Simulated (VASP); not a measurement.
Input of a VASP 6.6.1 run:

File INCAR:

```
SYSTEM = Yb
PREC     = Accurate       ! precision mode
ENCUT    = 690            ! plane-wave cutoff, eV
EDIFF    = 1E-6           ! SCF threshold, eV
ISMEAR   = -1             ! smearing method
SIGMA    = 0.08           ! smearing width, eV
LREAL    = .False.        ! projectors in reciprocal space
LASPH    = .True.         ! aspherical terms in the spheres
NELM     = 300            ! most SCF steps
ALGO     = All            ! electronic algorithm
ISIF     = 2              ! what is computed and relaxed
LWAVE    = .False.        ! write WAVECAR
LCHARG   = .False.        ! write CHGCAR
GGA      = PE             ! functional
NBANDS   = 56             ! bands
GGA_COMPAT= .False.      
LMAXMIX  = 6              ! l up to which the mixer works
ISEARCH  = 1            
KPAR     = 4
```

The input KPOINTS:

```
regular mesh
0
Gamma
  11 11 3
  0 0 0
```

File POSCAR:

```
Yb
1.0
    2.7230696581      0.0000000000      0.0000000000
   -1.3615348290      2.3582475002      0.0000000000
    0.0000000000      0.0000000000      8.8731167603
Yb
4
Direct
    0.0000000000      0.0000000000      0.0000000000
    0.0000000000      0.0000000000      0.5000000000
    0.3333333333      0.6666666667      0.2500000000
    0.6666666667      0.3333333333      0.7500000000
```

Potentials or basis: VASP PAW PBE potentials, release 64 (Yb).

Launch:

```sh
$ cat potpaw_PBE.64/Yb/POTCAR > POTCAR
$ mpirun -np 4 vasp_std > vasp.out
```

Estimate the pressure.

91.1 GPa.

Estimate the band gap on the k mesh.

zero (bands 48 and 49 overlap by 1.09 eV).

Stress tensor (GPa, compression positive):
```
91.17  0.00  0.00
 0.00 91.17  0.00
 0.00  0.00 91.08
```

Caveat: the cell stands under pressure; spin-orbit coupling is left out, which moves the levels of the heavy elements. Spin polarisation is off, so any magnetic state and its effect on volume and gap are missing.

The PBE single point behind this (4 atoms in its input) needed 4.7 min of wall time on 4 MPI ranks of AMD EPYC 7R13 (Zen 3). The host was shared, so the time is rough.
